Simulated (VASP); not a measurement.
# BP (F-43m) in VASP: vibrations by perturbation theory with PBEsol

Aim: the vibrations by perturbation theory of BP with PBEsol.

All numbers are computed with VASP 6.6.1; they aren't measurements. Logs are shortened: lines on timing, memory, paths and dates and some standing lists are left out, and cuts for length are marked.

**1. The cell of the first run**

Symmetry: F-43m, No. 216, cubic system. Conventional cell: a = 4.520 Å, b = 4.520 Å, c = 4.520 Å, α = 90.00°, β = 90.00°, γ = 90.00°. B (site symmetry -43m) has 4 P at 1.96 Å within 2.6 Å. P (site symmetry -43m) has 4 B at 1.96 Å within 2.6 Å.

**2. Vibrations by perturbation theory, PBEsol**

File INCAR:

```
ALGO     = Normal         # electronic algorithm
EDIFF    = 1E-8           # SCF threshold, eV
ENCUT    = 500            # plane-wave cutoff, eV
GGA      = PS             # functional
GGA_COMPAT= False        
IBRION   = 8              # ionic algorithm
ISIF     = 2              # what is computed and relaxed
ISMEAR   = 0              # smearing method
LASPH    = True           # aspherical terms in the spheres
LCHARG   = False          # write CHGCAR
LREAL    = False          # projectors in reciprocal space
LWAVE    = False          # write WAVECAR
NBANDS   = 11             # bands
NELM     = 120            # most SCF steps
NSW      = 1              # ionic steps
PREC     = Accurate       # precision mode
SIGMA    = 0.01           # smearing width, eV
```

File KPOINTS:

```
k-points
0
Gamma
  12 12 12
```

File POSCAR:

```
BP
1.0
    0.0000000000      2.2600863107      2.2600863107
    2.2600863107      0.0000000000      2.2600863107
    2.2600863107      2.2600863107      0.0000000000
B P
1 1
Direct
    0.0000000000      0.0000000000      0.0000000000
    0.2500000000      0.2500000000      0.2500000000
```

Potentials or basis: VASP PAW PBE potentials, release 64 (B, P).

On the command line:

```bash
> cat potpaw_PBE.64/B/POTCAR potpaw_PBE.64/P/POTCAR > POTCAR
> mpirun -np 1 vasp_std > vasp.out
```

OUTCAR:

```text
EDIFF = 1E-8
   ENCUT = 500
   GGA = PS
   IBRION = 8
   ISIF = 2
   ISMEAR = 0
   LASPH = True
   LREAL = False
   NELM = 120
   NSW = 1
   PREC = Accurate

 ion  position               nearest neighbor table
   1  0.000  0.000  0.000-   2 1.96   2 1.96   2 1.96   2 1.96
   2  0.250  0.250  0.250-   1 1.96   1 1.96   1 1.96   1 1.96

  LATTYP: Found a face centered cubic cell.
 ALAT       =     4.5201726214

  Lattice vectors:

 A1 = (   0.0000000000,   2.2600863107,   2.2600863107)
 A2 = (   2.2600863107,   0.0000000000,   2.2600863107)
 A3 = (   2.2600863107,   2.2600863107,   0.0000000000)

Analysis of symmetry for initial positions (statically):
=====================================================================
 Subroutine PRICEL returns:
 Original cell was already a primitive cell.

 Routine SETGRP: Setting up the symmetry group for a
 face centered cubic supercell.

 Subroutine GETGRP returns: Found 24 space group operations
 (whereof 24 operations were pure point group operations)
 out of a pool of 48 trial point group operations.

The static configuration has the point symmetry T_d .

Analysis of symmetry for dynamics (positions and initial velocities):
=====================================================================
 Subroutine PRICEL returns:
 Original cell was already a primitive cell.

 Routine SETGRP: Setting up the symmetry group for a
 face centered cubic supercell.

 Subroutine GETGRP returns: Found 24 space group operations
 (whereof 24 operations were pure point group operations)
 out of a pool of 48 trial point group operations.

The dynamic configuration has the point symmetry T_d .

 Subroutine INISYM returns: Found 24 space group operations
 (whereof 24 operations are pure point group operations),
 and found     1 'primitive' translations

----------------------------------------------------------------------------------------

                                     Primitive cell

  volume of cell :      23.0890

  direct lattice vectors                    reciprocal lattice vectors
     0.000000000  2.260086311  2.260086311    -0.221230489  0.221230489  0.221230489
     2.260086311  0.000000000  2.260086311     0.221230489 -0.221230489  0.221230489
     2.260086311  2.260086311  0.000000000     0.221230489  0.221230489 -0.221230489

  length of vectors
     3.196244713  3.196244713  3.196244713     0.383182447  0.383182447  0.383182447

  position of ions in fractional coordinates (direct lattice)
     0.000000000  0.000000000  0.000000000
     0.250000000  0.250000000  0.250000000

  ion indices of the primitive-cell ions
   primitive index   ion index
                 1           1
                 2           2

----------------------------------------------------------------------------------------

 KPOINTS: k-points

Automatic generation of k-mesh.
 Grid dimensions read from file:
 generate k-points for:   12   12   12

 Generating k-lattice:

  Cartesian coordinates                     Fractional coordinates (reciprocal lattice)
    -0.018435874  0.018435874  0.018435874     0.083333333  0.000000000  0.000000000
     0.018435874 -0.018435874  0.018435874     0.000000000  0.083333333  0.000000000
     0.018435874  0.018435874 -0.018435874     0.000000000  0.000000000  0.083333333

  Length of vectors
     0.031931871  0.031931871  0.031931871

  Shift w.r.t. Gamma in fractional coordinates (k-lattice)
[... 82 lines left out ...]
   LRPA    =     F    only Hartree local field effects (RPA)
 non-spin polarized calculation
 Gauss-broadening in eV      SIGMA  =   0.01
  energy-cutoff  :      500.00
  volume of cell :       23.09
 maximum number of plane-waves:       604
   NGX = 11   NGY = 11   NGZ = 11

--------------------------------------- Ionic step        1  -------------------------------------------

 number of electron       8.0000001 magnetization

 Free energy of the ion-electron system (eV)
  ---------------------------------------------------
  ext. energy  EPLUGINS =         0.00000000
  ---------------------------------------------------
  free energy    TOTEN  =       -13.67359634 eV

  energy without entropy =      -13.67359634  energy(sigma->0) =      -13.67359634

 E-fermi :   7.5988     XC(G=0): -11.0956

 val. band max:        7.5457091007   @ k =   0.0000   0.0000   0.0000
 cond. band min:       8.6548686396   @ k =   0.4167   0.4167   0.0000
 fundamental gap:      1.1091595390
 Fermi energy:         7.5987658611

 k-point     1 :       0.0000    0.0000    0.0000
  band No.  band energies     occupation
      1      -8.0584      2.00000
      2       7.5457      2.00000
      3       7.5457      2.00000
      4       7.5457      2.00000
      5      10.9200      0.00000
      6      10.9200      0.00000
      7      10.9200      0.00000
      8      15.0676      0.00000
      9      18.8696      0.00000
     10      19.7021      0.00000
     11      19.7021      0.00000
[... 309 lines left out ...]
 k-point    24 :      -0.4167    0.1667    0.0000
  band No.  band energies     occupation
      1      -4.3333      2.00000
      2      -1.1627      2.00000
      3       3.5797      2.00000
      4       5.1913      2.00000
      5      11.0150      0.00000
      6      13.6405      0.00000
      7      13.8591      0.00000
      8      17.9419      0.00000
      9      19.4706      0.00000
     10      20.3619      0.00000
     11      23.5755      0.00000

 [... further k-points ...]

------------------------ aborting loop because EDIFF is reached ----------------------------------------

  FORCE on cell =-STRESS in cart. coord.  units (eV):
  Direction    XX          YY          ZZ          XY          YZ          ZX
  --------------------------------------------------------------------------------------
  -------------------------------------------------------------------------------------
  Total        0.0157163      0.0157163      0.0157163     -0.0000000     -0.0000000     -0.0000000
  in kB        1.0905791      1.0905791      1.0905791     -0.0000000     -0.0000000     -0.0000000
  external PRESSURE =       1.0905791 kB  Pullay stress =       0.0000000 kB

 VOLUME and BASIS-vectors are now :
 -----------------------------------------------------------------------------
  energy-cutoff  :      500.00
  volume of cell :       23.09
      direct lattice vectors                 reciprocal lattice vectors
     0.000000000  2.260086311  2.260086311    -0.221230489  0.221230489  0.221230489
     2.260086311  0.000000000  2.260086311     0.221230489 -0.221230489  0.221230489
     2.260086311  2.260086311  0.000000000     0.221230489  0.221230489 -0.221230489

 POSITION                                       TOTAL-FORCE (eV/Angst)
 -----------------------------------------------------------------------------------
      0.00000      0.00000      0.00000         0.000000      0.000000      0.000000
      1.13004      1.13004      1.13004        -0.000000     -0.000000     -0.000000
 -----------------------------------------------------------------------------------
    total drift:                                0.000000      0.000000      0.000000

  FREE ENERGIE OF THE ION-ELECTRON SYSTEM (eV)
  ---------------------------------------------------
  free  energy   TOTEN  =       -13.6735963350 eV

  energy  without entropy=      -13.6735963350  energy(sigma->0) =      -13.67359634

[... ionic steps 2 to 3 ...]

--------------------------------------- Ionic step        4  -------------------------------------------

------------------------ aborting loop because EDIFF is reached ----------------------------------------

[... ionic steps 5 to 6 ...]

--------------------------------------- Ionic step        7  -------------------------------------------

 Free energy of the ion-electron system (eV)
  ---------------------------------------------------
  ---------------------------------------------------
  free energy    TOTEN  =        -0.04071305 eV

  energy without entropy =       -0.04071305

------------------------ aborting loop because EDIFF is reached ----------------------------------------

 INTERNAL STRAIN TENSOR  FOR ION    2  DIRECTION 1   (eV/Angst):
 -----------------------------------------------------------------------------
     0.00455  0.00000  0.00000
     0.00000  0.00008 -7.52894
     0.00000 -7.52894  0.00008

 INTERNAL STRAIN TENSOR FOR ION    2 for displacements in x,y,z  (eV/Angst):
          X           Y           Z          XY          YZ          ZX
  --------------------------------------------------------------------------------
  x     0.00000     0.00000     0.00000     0.00000    -7.52894     0.00000
  y    -0.00000     0.00000    -0.00000     0.00000     0.00000    -7.52894
  z     0.00000     0.00000     0.00000    -7.52894     0.00000     0.00000

 SECOND DERIVATIVES (NOT SYMMETRIZED)
 ------------------------------------
               1X          1Y          1Z          2X          2Y          2Z
  1X   -19.363286    0.000000    0.000000   19.363286    0.000000    0.000000
  1Y     0.000000  -19.363286    0.000000    0.000000   19.363286    0.000000
  1Z     0.000000    0.000000  -19.363286    0.000000    0.000000   19.363286
  2X    19.367715    0.000000    0.000000  -19.367715    0.000000    0.000000
  2Y     0.000000   19.367715    0.000000    0.000000  -19.367715    0.000000
  2Z     0.000000    0.000000   19.367715    0.000000    0.000000  -19.367715

 Eigenvectors and eigenvalues of the dynamical matrix
 ----------------------------------------------------

   1 f  =   24.301425 THz   152.690353 2PiTHz  810.608268 cm-1   100.502571 meV
             X         Y         Z           dx          dy          dz
      0.000000  0.000000  0.000000    -0.860945    0.000000    0.000000
      1.130043  1.130043  1.130043     0.508697    0.000000    0.000000
[... 21 lines left out ...]
   6 f/i=    0.001217 THz     0.007646 2PiTHz    0.040592 cm-1     0.005033 meV
             X         Y         Z           dx          dy          dz
      0.000000  0.000000  0.000000     0.000000   -0.508697    0.000000
      1.130043  1.130043  1.130043     0.000000   -0.860945    0.000000

--------------------------------------------------------------------------------------------------------

 ELASTIC MODULI CONTR FROM IONIC RELAXATION (kBar)
 Direction    XX          YY          ZZ          XY          YZ          ZX
 --------------------------------------------------------------------------------
 XX          -0.0000     -0.0000     -0.0000      0.0000      0.0000     -0.0000
 YY          -0.0000     -0.0000     -0.0000      0.0000      0.0000      0.0000
 ZZ          -0.0000     -0.0000     -0.0000      0.0000      0.0000     -0.0000
 XY           0.0000      0.0000      0.0000   -214.2383      0.0000      0.0000
 YZ           0.0000      0.0000      0.0000      0.0000   -214.2383      0.0000
 ZX          -0.0000      0.0000     -0.0000      0.0000      0.0000   -214.2383
 --------------------------------------------------------------------------------
```

It took 1.9 min on 1 thread of Intel Xeon 8259CL, shared host; peak memory 0.26 GiB.

Results:

- Highest phonon frequency at Γ, LO-TO splitting left out: 811 cm⁻¹

Phonon frequencies in cm⁻¹ (negative: imaginary):
| q point | frequencies |
| --- | --- |
| (0.000, 0.000, 0.000) | 0 0 0 811 811 811 |

Caveat: the PAW data sets were made with another functional, which shifts forces and pressure a little.
